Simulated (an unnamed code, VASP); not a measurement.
**Two plane-wave programs on InP**

```
In P
1.0
     0.00000    2.97998    2.97998
     2.97998    0.00000    2.97998
     2.97998    2.97998    0.00000
In P
1 1
Direct
  0.00000 0.00000 0.00000
  0.25000 0.25000 0.25000
```

Alike in both runs: functional PBE; k mesh 8 × 8 × 8; occupations gaussian, width 0.02 eV; no spin polarisation.

The unnamed code relaxed the structure, and its values are those at the end. VASP's run is a single point on that final structure, the one shown.

```csv
,VASP,unnamed code
version,VASP 6.6.1,unnamed code
potentials or method,"VASP PAW PBE potentials, release 64 (In_d, P)","scalar-relativistic, plane waves, PAW"
plane-wave cutoff (eV),500,420
valence electrons in the cell,18,18
```

The unnamed code gave:

```
gap on the k mesh at the Fermi level (eV) : 0.44
least direct gap on the mesh (eV)         : 0.44
pressure (GPa)                            : 0.0
```

What did VASP give for the same quantities?

gap on the k mesh at the Fermi level (eV): 0.44; least direct gap on the mesh (eV): 0.44; pressure (GPa): -0.1.

Time and hardware:

|  | unnamed code | VASP |
| --- | --- | --- |
| wall time | 3.3 s | not given |
| run on | 8 threads | 1 core |
| processor | Arm Neoverse N1 | Intel Xeon (Emerald Rapids) |
| launch command | `dft run input.yaml --threads 8 --pin off --max-ram 24576MiB --backend cpu --events-out ev --progress --plain --runs-dir out` | `mpirun -np 1 vasp_std > vasp.out` |

Each time is that of a single run on a shared host, so it is rough. The unnamed code's time covers its whole relaxation, of 4 steps. The unnamed code was a development build.
